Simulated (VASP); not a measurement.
# Ti14Sn (a cell with a defect) in VASP: notebook

The runs below take Ti14Sn (a cell with a defect) through single point, with PBE, LDA.

All numbers are computed with VASP 6.6.1; they aren't measurements. Logs are shortened: lines on timing, memory, paths and dates and some standing lists are left out, and cuts for length are marked.

## (1) The cell of the first run

The cell holds a defect, 15 atoms: a = 5.879 Å, b = 5.879 Å, c = 9.297 Å, α = 90.00°, β = 90.00°, γ = 120.00°.

## (2) Single point, PBE

INCAR reads:

```
PREC     = Accurate       # precision mode
ENCUT    = 400            # plane-wave cutoff, eV
EDIFF    = 1E-6           # SCF threshold, eV
ISMEAR   = 1              # smearing method
SIGMA    = 0.1            # smearing width, eV
LREAL    = False          # projectors in reciprocal space
LASPH    = True           # aspherical terms in the spheres
NELM     = 120            # most SCF steps
ALGO     = Normal         # electronic algorithm
ISIF     = 2              # what is computed and relaxed
LWAVE    = False          # write WAVECAR
LCHARG   = False          # write CHGCAR
GGA      = PE             # functional
NBANDS   = 104            # bands
GGA_COMPAT= False
```

KPOINTS reads:

```
regular mesh
0
Gamma
  4 4 2
```

POSCAR reads:

```
Ti14Sn
1.0
    5.8787149800      0.0000000600      0.0000000000
   -2.9393575400      5.0911164800      0.0000000000
    0.0000000000      0.0000000000      9.2970418700
Ti Sn
14 1
Direct
    0.1652206376      0.3342795233      0.1164685515
    0.3392986760      0.1593444155      0.8736556330
    0.1711436977      0.8345470009      0.1217247395
    0.3573170822      0.6693099622      0.3647070807
    0.1668787670      0.8232447650      0.6109058214
    0.3301753571      0.6644090728      0.8711392412
    0.6634584635      0.3259838911      0.1220040757
    0.8324581006      0.1408926613      0.3646855685
    0.6755078341      0.3306736285      0.6111216965
    0.8350027694      0.1686730118      0.8713862015
    0.6682287877      0.8298277945      0.1160464818
    0.8304111469      0.6653261546      0.3654591479
    0.6739557543      0.8253945821      0.6232950309
    0.8409939199      0.6566392583      0.8763659575
    0.1772816562      0.3226182304      0.6131435224
```

Potentials or basis: VASP PAW PBE potentials, release 64 (Ti_sv, Sn_d).

Run with:

```sh
> cat potpaw_PBE.64/Ti_sv/POTCAR potpaw_PBE.64/Sn_d/POTCAR > POTCAR
> mpirun -np 1 vasp_std > vasp.out
```

OUTCAR:

```text
PREC = Accurate
   ENCUT = 400
   EDIFF = 1E-6
   ISMEAR = 1
   LREAL = False
   LASPH = True
   NELM = 120
   ISIF = 2
   GGA = PE

 ion  position               nearest neighbor table
   1  0.165  0.334  0.116-  10 2.83   6 2.83   8 2.87   2 2.87   4 2.87
   2  0.339  0.159  0.874-   3 2.84   7 2.84   1 2.87   6 2.88  10 2.89  15 2.93
   3  0.171  0.835  0.122-  14 2.83   2 2.84  12 2.85   6 2.87   4 2.88   7 2.89
   4  0.357  0.669  0.365-   8 2.78  12 2.79  11 2.80   1 2.87   3 2.88   5 2.89  13 2.89  15 2.91

   5  0.167  0.823  0.611-  12 2.85   4 2.89   9 2.89  15 2.91  13 2.91  15 2.97
   6  0.330  0.664  0.871-   1 2.83  14 2.85  11 2.85   3 2.87   2 2.88  13 2.89  10 2.91  15 2.97

   7  0.663  0.326  0.122-  14 2.84   2 2.84  12 2.85  10 2.87   8 2.89   3 2.89
   8  0.832  0.141  0.365-   4 2.78  12 2.79  11 2.80   1 2.87   7 2.89  13 2.89   9 2.89  15 2.90

   9  0.676  0.331  0.611-  12 2.85   5 2.89   8 2.89  15 2.91  13 2.92  15 2.97
  10  0.835  0.169  0.871-   1 2.83  14 2.85  11 2.85   7 2.87   2 2.89  13 2.89   6 2.91  15 2.97

  11  0.668  0.830  0.116-   4 2.80   8 2.80  14 2.84  12 2.85   6 2.85  10 2.85
  12  0.830  0.665  0.365-   8 2.79   4 2.79   7 2.85   9 2.85  11 2.85   3 2.85   5 2.85  13 2.89

  13  0.674  0.825  0.623-  12 2.89   8 2.89   6 2.89  10 2.89   4 2.89   5 2.91  14 2.91   9 2.92
                            15 2.94  15 2.94
  14  0.841  0.657  0.876-   3 2.83   7 2.84  11 2.84  10 2.85   6 2.85  13 2.91
  15  0.177  0.323  0.613-   8 2.90   9 2.91   5 2.91   4 2.91   2 2.93  13 2.94  13 2.94   6 2.97
                            10 2.97   9 2.97   5 2.97

  LATTYP: Found a hexagonal cell.
 ALAT       =     5.8787149800
 C/A-ratio  =     1.5814751866

  Lattice vectors:

 A1 = (   5.8787149800,   0.0000000600,   0.0000000000)
 A2 = (  -2.9393575400,   5.0911164800,   0.0000000000)
 A3 = (   0.0000000000,   0.0000000000,   9.2970418700)

Analysis of symmetry for initial positions (statically):
=====================================================================
 Subroutine PRICEL returns:
 Original cell was already a primitive cell.

 Routine SETGRP: Setting up the symmetry group for a
 hexagonal supercell.

 Subroutine GETGRP returns: Found  1 space group operations
 (whereof  1 operations were pure point group operations)
 out of a pool of 24 trial point group operations.

The static configuration has the point symmetry C_1 .

Analysis of symmetry for dynamics (positions and initial velocities):
=====================================================================
 Subroutine PRICEL returns:
 Original cell was already a primitive cell.

 Routine SETGRP: Setting up the symmetry group for a
 hexagonal supercell.

 Subroutine GETGRP returns: Found  1 space group operations
 (whereof  1 operations were pure point group operations)
 out of a pool of 24 trial point group operations.

The dynamic configuration has the point symmetry C_1 .

 Subroutine INISYM returns: Found  1 space group operations
 (whereof  1 operations are pure point group operations),
 and found     1 'primitive' translations

----------------------------------------------------------------------------------------

                                     Primitive cell

  volume of cell :     278.2532

  direct lattice vectors                    reciprocal lattice vectors
     5.878714980  0.000000060  0.000000000     0.170105201  0.098210286  0.000000000
    -2.939357540  5.091116480  0.000000000    -0.000000002  0.196420569  0.000000000
     0.000000000  0.000000000  9.297041870     0.000000000  0.000000000  0.107561095

  length of vectors
     5.878714980  5.878714975  9.297041870     0.196420569  0.196420569  0.107561095

  position of ions in fractional coordinates (direct lattice)
     0.165220638  0.334279523  0.116468551
     0.339298676  0.159344416  0.873655633
     0.171143698  0.834547001  0.121724740
     0.357317082  0.669309962  0.364707081
     0.166878767  0.823244765  0.610905821
     0.330175357  0.664409073  0.871139241
     0.663458463  0.325983891  0.122004076
     0.832458101  0.140892661  0.364685569
     0.675507834  0.330673629  0.611121696
     0.835002769  0.168673012  0.871386202
     0.668228788  0.829827794  0.116046482
     0.830411147  0.665326155  0.365459148
     0.673955754  0.825394582  0.623295031
     0.840993920  0.656639258  0.876365957
     0.177281656  0.322618230  0.613143522

  ion indices of the primitive-cell ions
   primitive index   ion index
                 1           1
                 2           2
                 3           3
                 4           4
                 5           5
                 6           6
                 7           7
                 8           8
                 9           9
                10          10
                11          11
                12          12
                13          13
                14          14
                15          15

----------------------------------------------------------------------------------------

 KPOINTS: regular mesh

Automatic generation of k-mesh.
 Grid dimensions read from file:
 generate k-points for:    4    4    2

 Generating k-lattice:

  Cartesian coordinates                     Fractional coordinates (reciprocal lattice)
     0.042526300  0.024552571  0.000000000     0.250000000  0.000000000  0.000000000
    -0.000000001  0.049105142  0.000000000     0.000000000  0.250000000  0.000000000
     0.000000000  0.000000000  0.053780547     0.000000000  0.000000000  0.500000000

  Length of vectors
     0.049105142  0.049105142  0.053780547

  Shift w.r.t. Gamma in fractional coordinates (k-lattice)
     0.000000000  0.000000000  0.000000000

 Subroutine IBZKPT returns following result:
 ===========================================

 Found     20 irreducible k-points:

 Following reciprocal coordinates:
            Coordinates               Weight
  0.000000  0.000000  0.000000      1.000000
  0.250000  0.000000  0.000000      2.000000
  0.000000  0.250000  0.000000      2.000000
 -0.250000  0.250000  0.000000      2.000000
  0.500000  0.000000  0.000000      1.000000
  0.000000  0.500000  0.000000      1.000000
[... 12 lines left out ...]
 -0.250000  0.500000  0.500000      2.000000
  0.500000  0.250000  0.500000      2.000000
   k-points           NKPTS =     20   k-points in BZ     NKDIM =     20   number of bands    NBANDS=    104
   number of dos      NEDOS =    301   number of ions     NIONS =     15
   total plane-waves  NPLWV = 102400
   dimension x,y,z NGX =    40 NGY =   40 NGZ =   64
   dimension x,y,z NGXF=    80 NGYF=   80 NGZF=  128
   ions per type =              14   1
   NGX,Y,Z   is equivalent  to a cutoff of  11.31, 11.31, 11.44 a.u.
   NGXF,Y,Z  is equivalent  to a cutoff of  22.62, 22.62, 22.89 a.u.
 SYSTEM =  unknown system
   PREC   = accura    normal or accurate (medium, high low for compatibility)
   ISTART =      0    job   : 0-new  1-cont  2-samecut
   ICHARG =      2    charge: 1-file 2-atom 10-const
   ISPIN  =      1    spin polarized calculation?
   LNONCOLLINEAR =      F non collinear calculations
   LSORBIT =      F    spin-orbit coupling
   LASPH  =      T    aspherical Exc in radial PAW
   ENCUT  =  400.0 eV  29.40 Ry    5.42 a.u.   9.59  9.59 15.16*2*pi/ulx,y,z
   NELM   =    120;   NELMIN=  2; NELMDL= -5     # of ELM steps
   EDIFF  = 0.1E-05   stopping-criterion for ELM
   LREAL  =      F    real-space projection
   EDIFFG = 0.1E-04   stopping-criterion for IOM
   NSW    =      0    number of steps for IOM
   IBRION =     -1    ionic relax: 0-MD 1-quasi-New 2-CG
   NFREE  =      0    steps in history (QN), initial steepest desc. (CG)
   ISIF   =      2    stress and relaxation
   ISYM   =      2    0-nonsym 1-usesym 2-fastsym
   POTIM  = 0.5000    time-step for ionic-motion
   TEBEG  =    0.0;   TEEND  =   0.0 temperature during run
   PSTRESS=    0.0 pullay stress
   NELECT =     182.0000    total number of electrons
   NUPDOWN=      -1.0000    fix difference up-down
   EMIN   =  10.00;   EMAX   =-10.00  energy-range for DOS
   EFERMI =   0.00;   METHOD = LEGACY
   ISMEAR =     1;   SIGMA  =   0.10  broadening in eV -4-tet -1-fermi 0-gaus
   EFERMI_NEDOS =   21; number of points for ismear=-14 and -15
   IALGO  =     38    algorithm
   IMIX   =      4    mixing-type and parameters
     AMIX     =   0.40;   BMIX     =  1.00
     AMIX_MAG =   1.60;   BMIX_MAG =  1.00
  volume/ion in A,a.u.               =      18.55       125.18
  Fermi-wavevector in a.u.,A,eV,Ry     =   1.421080  2.685452 27.476538  2.019469
  Thomas-Fermi vector in A             =   2.541928
   LORBIT       =      0    0 simple, 1 ext, 2 COOP (PROOUT), +10 PAW based schemes
   GGA     = PE    functional components
   LHFCALC =     F    Hartree Fock is set to
   AEXX    =    0.0000 exact exchange contribution
   IVDW    =     0    specifies the selected vdW correction
   LEPSILON=     F    determine dielectric tensor
   LRPA    =     F    only Hartree local field effects (RPA)
 non-spin polarized calculation
 Methfessel and Paxton  Order N= 1 SIGMA  =   0.10
  energy-cutoff  :      400.00
  volume of cell :      278.25
 maximum number of plane-waves:      5107
 NGX is ok and might be reduce to    40
   NGX = 19   NGY = 19   NGZ = 31

 number of electron     181.9999995 magnetization

 Free energy of the ion-electron system (eV)
  ---------------------------------------------------
  ext. energy  EPLUGINS =         0.00000000
  ---------------------------------------------------
  free energy    TOTEN  =      -112.32541529 eV

  energy without entropy =     -112.32838274  energy(sigma->0) =     -112.32640444

 E-fermi :   7.8746     XC(G=0): -11.2013

 val. band max:        7.8718768836   @ k =  -0.2500   0.5000   0.0000
 cond. band min:       7.8763056743   @ k =   0.0000   0.2500   0.0000
 fundamental gap:      0.0044287906
 Fermi energy:         7.8745947955

 k-point     1 :       0.0000    0.0000    0.0000
  band No.  band energies     occupation
      1     -48.9185      2.00000
      2     -48.8819      2.00000
      3     -48.8582      2.00000
      4     -48.8403      2.00000
      5     -48.8130      2.00000
      6     -48.8014      2.00000
[... 95 lines left out ...]
    102       8.9396     -0.00000
    103       8.9580     -0.00000

 k-point     2 :       0.2500    0.0000    0.0000
  band No.  band energies     occupation
      1     -48.9082      2.00000
      2     -48.8743      2.00000
      3     -48.8643      2.00000
      4     -48.8349      2.00000
      5     -48.8172      2.00000
      6     -48.8052      2.00000
[... 1897 lines left out ...]
    102       8.6161     -0.00000
    103       8.7121     -0.00000

 k-point    20 :       0.5000    0.2500    0.5000
  band No.  band energies     occupation
      1     -48.8967      2.00000
      2     -48.8690      2.00000
      3     -48.8621      2.00000
      4     -48.8409      2.00000
      5     -48.8194      2.00000
      6     -48.8040      2.00000
[... 95 lines left out ...]
    102       8.6207     -0.00000
    103       8.7123     -0.00000
 [bands above 103 left out]

------------------------ aborting loop because EDIFF is reached ----------------------------------------

  FORCE on cell =-STRESS in cart. coord.  units (eV):
  Direction    XX          YY          ZZ          XY          YZ          ZX
  --------------------------------------------------------------------------------------
  -------------------------------------------------------------------------------------
  Total       -3.1439278     -2.8736850     -4.6568869      0.2021707     -0.2028896      0.4698153
  in kB      -18.1026817    -16.5466285    -26.8142743      1.1640954     -1.1682349      2.7051885
  external PRESSURE =     -20.4878615 kB  Pullay stress =       0.0000000 kB

 VOLUME and BASIS-vectors are now :
 -----------------------------------------------------------------------------
  energy-cutoff  :      400.00
  volume of cell :      278.25
      direct lattice vectors                 reciprocal lattice vectors
     5.878714980  0.000000060  0.000000000     0.170105201  0.098210286  0.000000000
    -2.939357540  5.091116480  0.000000000    -0.000000002  0.196420569  0.000000000
     0.000000000  0.000000000  9.297041870     0.000000000  0.000000000  0.107561095

 POSITION                                       TOTAL-FORCE (eV/Angst)
 -----------------------------------------------------------------------------------
     -0.01128      1.70186      1.08281        -0.000332      0.000667      0.001476
      1.52627      0.81124      8.12241         0.002962     -0.000164      0.001518
     -1.44693      4.24878      1.13168         0.002758     -0.002799     -0.003370
      0.13322      3.40754      3.39070        -0.004520     -0.004221     -0.000681
     -1.43878      4.19124      5.67962         0.000285      0.000939     -0.003894
     -0.01193      3.38258      8.09902         0.001375      0.006289      0.008736
      2.94210      1.65962      1.13428         0.002105      0.000609     -0.002246
      4.47965      0.71730      3.39050        -0.000597      0.003301      0.000301
      2.99915      1.68350      5.68162         0.001940      0.001761      0.000384
      4.41295      0.85873      8.10131        -0.005052     -0.004231      0.005167
      1.48917      4.22475      1.07889         0.000626      0.001343     -0.004222
      2.92612      3.38725      3.39769         0.002376     -0.003389      0.001829
      1.53586      4.20218      5.79480        -0.003308     -0.000984      0.000281
      3.01387      3.34303      8.14761         0.001431      0.000766     -0.003633
      0.09390      1.64249      5.70042        -0.002047      0.000113     -0.001646
 -----------------------------------------------------------------------------------
    total drift:                               -0.001046      0.000304      0.000813

  FREE ENERGIE OF THE ION-ELECTRON SYSTEM (eV)
  ---------------------------------------------------
  free  energy   TOTEN  =      -112.3254152855 eV

  energy  without entropy=     -112.3283827438  energy(sigma->0) =     -112.32640444
```

It took 37 min on 1 thread of Intel Xeon 8259CL, shared host; peak memory 0.47 GiB.

Results:

- Free energy: -112.3254 eV
- Pressure: -2.0 GPa
- Largest force: 0.011 eV/Å
- Band gap on the k mesh: zero (bands 91 and 92 overlap by 0.60 eV)

Forces in eV/Å, atoms in the order of the input:
```
Ti   0.000  0.001  0.001
Ti   0.003  0.000  0.002
Ti   0.003 -0.003 -0.003
Ti  -0.005 -0.004 -0.001
Ti   0.000  0.001 -0.004
Ti   0.001  0.006  0.009
Ti   0.002  0.001 -0.002
Ti  -0.001  0.003  0.000
Ti   0.002  0.002  0.000
Ti  -0.005 -0.004  0.005
Ti   0.001  0.001 -0.004
Ti   0.002 -0.003  0.002
Ti  -0.003 -0.001  0.000
Ti   0.001  0.001 -0.004
Sn  -0.002  0.000 -0.002
```

Stress tensor (GPa, compression positive):
```
-1.81  0.12  0.27
 0.12 -1.65 -0.12
 0.27 -0.12 -2.68
```

Caveat: spin-orbit coupling is left out, which moves the levels of the heavy elements.

## (3) Single point, LDA

INCAR reads:

```
SYSTEM = Ti14Sn
ALGO = Normal
EDIFF = 1E-6
ENCUT = 400
GGA_COMPAT = .FALSE.
ISIF = 2
ISMEAR = 1
LASPH = .TRUE.
LCHARG = .TRUE.
LELF = .TRUE.
LREAL = .FALSE.
LVHAR = .TRUE.
LWAVE = .FALSE.
NBANDS = 104
NELM = 120
PREC = Accurate
SIGMA = 0.1
```

KPOINTS reads:

```
k-points
0
G
  4 4 2
  0 0 0
```

POSCAR reads:

```
Ti14Sn
1.0
    5.8787149800      0.0000000600      0.0000000000
   -2.9393575400      5.0911164800      0.0000000000
    0.0000000000      0.0000000000      9.2970418700
Ti Sn
14 1
Direct
    0.1626129700      0.3333834300      0.1189968600
    0.3362130900      0.1568245900      0.8763298800
    0.1716538400      0.8269484800      0.1216971800
    0.3377694600      0.6691378000      0.3823155500
    0.1476651200      0.8186198400      0.6278447600
    0.3343089300      0.6586322400      0.8711288800
    0.6661102000      0.3244241100      0.1206170800
    0.8266597200      0.1638319700      0.3802557500
    0.6654452100      0.3537622800      0.6275045900
    0.8403959400      0.1693049600      0.8700227700
    0.6635587900      0.8379136200      0.1160586300
    0.8281927000      0.6663444900      0.3690742400
    0.6790408900      0.8340586600      0.6268254700
    0.8355831700      0.6637530600      0.8766136900
    0.3234393000      0.1680403000      0.3794524800
```

Potentials or basis: VASP PAW LDA potentials, release 64 (Ti_sv, Sn_d).

Run with:

```sh
> cat potpaw_LDA.64/Ti_sv/POTCAR potpaw_LDA.64/Sn_d/POTCAR > POTCAR
> mpirun -np 1 vasp_std > vasp.out
```

It took 33 min on 1 thread of Intel Xeon 8259CL, shared host; peak memory 0.42 GiB.

Results (log left out):

| Property | Result |
| --- | --- |
| Free energy | -122.4608 eV |
| Pressure | -9.7 GPa |
| Largest force | 0.153 eV/Å |
| Band gap on the k mesh | zero (bands 91 and 92 overlap by 0.60 eV) |

Forces on the atoms (eV/Å):
```
Ti  -0.029  0.012 -0.058
Ti   0.079 -0.052  0.088
Ti   0.052 -0.011 -0.038
Ti   0.039  0.084 -0.058
Ti  -0.103 -0.031  0.018
Ti  -0.012  0.087  0.125
Ti   0.045 -0.043 -0.042
Ti  -0.052 -0.070 -0.056
Ti   0.006  0.113  0.030
Ti  -0.079 -0.032  0.117
Ti  -0.060  0.031 -0.059
Ti  -0.023  0.008  0.059
Ti   0.076 -0.063  0.019
Ti   0.017 -0.004 -0.065
Sn   0.045 -0.026 -0.079
```

Stress tensor (GPa, compression positive):
```
 -9.48   0.13   0.31
  0.13  -9.20   0.02
  0.31   0.02 -10.33
```

Levels at points of the mesh, in eV from the Fermi level:
```tsv
k point	band 87	band 88	band 89	band 90	band 91	band 92	band 93	band 94	band 95	band 96
(0.00, 0.00, 0.00)	-0.34	-0.34	-0.23	0.06	0.47	0.53	0.60	0.62	0.65	0.72
(0.50, 0.00, 0.00)	-0.42	-0.36	-0.28	-0.18	-0.13	0.00	0.11	0.17	0.20	0.27
(0.00, 0.50, 0.00)	-0.41	-0.36	-0.28	-0.15	-0.13	-0.01	0.12	0.15	0.21	0.23
(0.50, 0.50, 0.00)	-0.40	-0.34	-0.34	-0.25	-0.14	-0.08	0.07	0.11	0.21	0.25
(0.00, 0.00, 0.50)	-0.52	-0.42	-0.39	0.00	0.35	0.40	0.60	0.69	0.71	0.73
(0.50, 0.00, 0.50)	-0.51	-0.30	-0.27	-0.19	-0.08	0.10	0.14	0.16	0.28	0.38
(0.00, 0.50, 0.50)	-0.51	-0.30	-0.24	-0.20	-0.08	0.06	0.14	0.19	0.30	0.37
(0.50, 0.50, 0.50)	-0.47	-0.32	-0.28	-0.20	-0.18	-0.08	0.15	0.25	0.29	0.41
```

Caveat: spin-orbit coupling is left out, which moves the levels of the heavy elements.
